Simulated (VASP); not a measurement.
## MgO: elastic constants with LDA

The system is MgO.

```xyz
2
Lattice="0.0000 2.0537 2.0537 2.0537 0.0000 2.0537 2.0537 2.0537 0.0000" Properties=species:S:1:pos:R:3 pbc="T T T"
Mg    0.0000    0.0000    0.0000
O     2.0537    2.0537    2.0537
```

```
Program                   : VASP 6.6.1
Task                      : elastic constants
Functional                : LDA
Potentials or basis       : VASP PAW LDA potentials, release 64 (Mg, O)
Cutoff                    : 600 eV
k mesh                    : 10 × 10 × 10
Occupations               : gaussian, width 0.01 eV
Spin                      : no spin polarisation
Dipole correction         : no
Ions in elastic constants : relaxed
Further INCAR settings    : ALGO = Normal; EDIFF = 1e-08; NBANDS = 11; IBRION = 6; POTIM = 0.015; NSW = 1; ISIF = 3
```

```
Elastic constants C11, C12, C44                         : 390, 104, 161 GPa
Voigt bulk modulus                                      : 199 GPa
Highest phonon frequency at Γ, LO-TO splitting left out : 451 cm⁻¹
```

Phonon frequencies in cm⁻¹ (negative: imaginary):
| q point | frequencies |
| --- | --- |
| (0.000, 0.000, 0.000) | 0 0 0 451 451 451 |

Elastic tensor in Voigt notation (GPa, in the Cartesian axes of the cell as first typed):
```
390 104 104   0   0   0
104 390 104   0   0   0
104 104 390   0   0   0
  0   0   0 161   0   0
  0   0   0   0 161   0
  0   0   0   0   0 161
```

Clamped-ion elastic tensor (GPa):
```
390 104 104   0   0   0
104 390 104   0   0   0
104 104 390   0   0   0
  0   0   0 161   0   0
  0   0   0   0 161   0
  0   0   0   0   0 161
```

Wall time 2.7 min on 1 thread of Intel Xeon 6975P-C, with other jobs on the host, peak memory 0.25 GiB.

Note on the elastic constants: the cell is under a pressure of 5.0 GPa, the mean of the first three numbers on the first "in kB" line of OUTCAR. VASP's IBRION = 6 tables leave the pressure out of the nine constants of the upper-left block (C11, C12, …, C33). This is a convention, and it matters only for a stressed cell: the moduli and the test of stability need the slopes of stress against strain, which include it. So 5.0 GPa was added to those nine, and the others, such as C44, are unchanged. That makes C11 390 GPa in place of 385, and the Voigt bulk modulus 199 GPa in place of 194.

Caveat: the cell is under stress, which shifts elastic constants.
